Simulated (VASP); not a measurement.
Wanted: the native input for a VASP 6.6.1 run.

| Property | Result |
| --- | --- |
| Task | relaxation of shape and atoms at fixed volume |
| Functional | PBE |
| Potentials or basis | VASP PAW PBE potentials, release 64 (Pd) |
| Cutoff | 500 eV |
| k mesh | 16 × 16 × 15 |
| Occupations | fermi-dirac, width 0.08 eV |
| Spin | no spin polarisation |
| Dipole correction | no |
| Further INCAR settings | ALGO = Normal; EDIFF = 1e-07; IBRION = 2; EDIFFG = -0.005; NSW = 50; ISIF = 4 |

The structure of Pd lies in POSCAR:

```
Pd
1.0
    2.4595986171      0.0000000000      0.0000000000
   -1.2297993086      2.1300748855      0.0000000000
    0.0000000000      0.0000000000      2.4100828919
Pd
1
Direct
    0.0000000000      0.0000000000      0.0000000000
```

This isn't the form of Pd at room conditions, which is fcc.

The input as run:

INCAR

```
  PREC = Accurate
  ENCUT = 500
  EDIFF = 1E-7
  ISMEAR = -1
  SIGMA = 0.08
  LREAL = False
  LASPH = True
  NELM = 120
  ALGO = Normal
  ISIF = 4
  LWAVE = False
  LCHARG = False
  GGA = PE
  IBRION = 2
  NSW = 50
  EDIFFG = -0.005
  GGA_COMPAT = False
  NELMIN = 4
```

KPOINTS

```
regular mesh
0
Gamma
  16 16 15
```

Potentials or basis: VASP PAW PBE potentials, release 64 (Pd).

Run with:

```sh
$ cat potpaw_PBE.64/Pd/POTCAR > POTCAR
$ mpirun -np 1 vasp_std > vasp.out
```

Results of the run:

| Item | Value |
| --- | --- |
| Energy gained by relaxing | 4.4 meV/atom |
| Ionic steps | 4 |
| Pressure after relaxing | 80.3 GPa |
| Band gap on the k mesh | zero (bands 5 and 6 overlap by 3.28 eV) |

Run time: 80 s on 1 thread of Intel Xeon 8259CL, on a shared host, peak memory 0.14 GiB.
